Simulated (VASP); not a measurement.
Write the native input for VASP 6.6.1 that does the following.

```
Task                   : relaxation of cell and atoms
Functional             : PBE
Potentials or basis    : VASP PAW PBE potentials, release 64 (In_d, P)
Cutoff                 : 600 eV
k mesh                 : 12 × 12 × 16
Occupations            : gaussian, width 0.1 eV
Spin                   : no spin polarisation
Dipole correction      : no
Further INCAR settings : ALGO = Fast; EDIFF = 1e-06; IBRION = 2; EDIFFG = -0.01; NSW = 100; ISIF = 3
```

The structure of In3P lies in POSCAR:

```
In3P
1.0
    6.3484033078      0.0000000000      0.0000000000
   -3.1742016539      5.4978785381      0.0000000000
    0.0000000000      0.0000000000      2.8711750164
In P
3 1
Direct
    0.5000000000      0.0000000000      0.0000000000
    0.0000000000      0.5000000000      0.0000000000
    0.5000000000      0.5000000000      0.0000000000
    0.0000000000      0.0000000000      0.5000000000
```

The cell was generated, and may not be a known phase.

These files were run (other wordings do the same):

INCAR

```
ALGO = Fast
EDIFF = 1E-6
EDIFFG = -0.01
ENCUT = 600
GGA = PE
IBRION = 2
ISIF = 3
ISMEAR = 0
LASPH = True
LCHARG = False
LREAL = False
LWAVE = False
NELM = 60
NSW = 100
PREC = Accurate
SIGMA = 0.1
```

KPOINTS

```
k-points
0
Gamma
  12 12 16
```

Potentials or basis: VASP PAW PBE potentials, release 64 (In_d, P).

The run is started by

```bash
$ cat potpaw_PBE.64/In_d/POTCAR potpaw_PBE.64/P/POTCAR > POTCAR
$ mpirun -np 1 vasp_std > vasp.out
```

It gave:

```json
{
 "Relaxed volume": "25.05 Å³/atom",
 "Relaxed cell": "a = 6.220 Å, b = 6.220 Å, c = 2.991 Å, α = 90.00°, β = 90.00°, γ = 120.00°",
 "Space group after relaxing (to 0.1 Å)": "P6/mmm (No. 191)",
 "Energy gained by relaxing": "17.1 meV/atom",
 "Ionic steps": "13",
 "Pressure after relaxing": "0.0 GPa",
 "Band gap on the k mesh": "zero (bands 22 and 23 overlap by 3.34 eV)"
}
```

Caveat: the highest band is partly filled, so the run has too few bands; spin-orbit coupling is left out, which moves the levels of the heavy elements.

It took 100 min on 1 thread of Oxide Virtual Turin-like Processor, with other jobs on the host, peak memory 0.57 GiB.
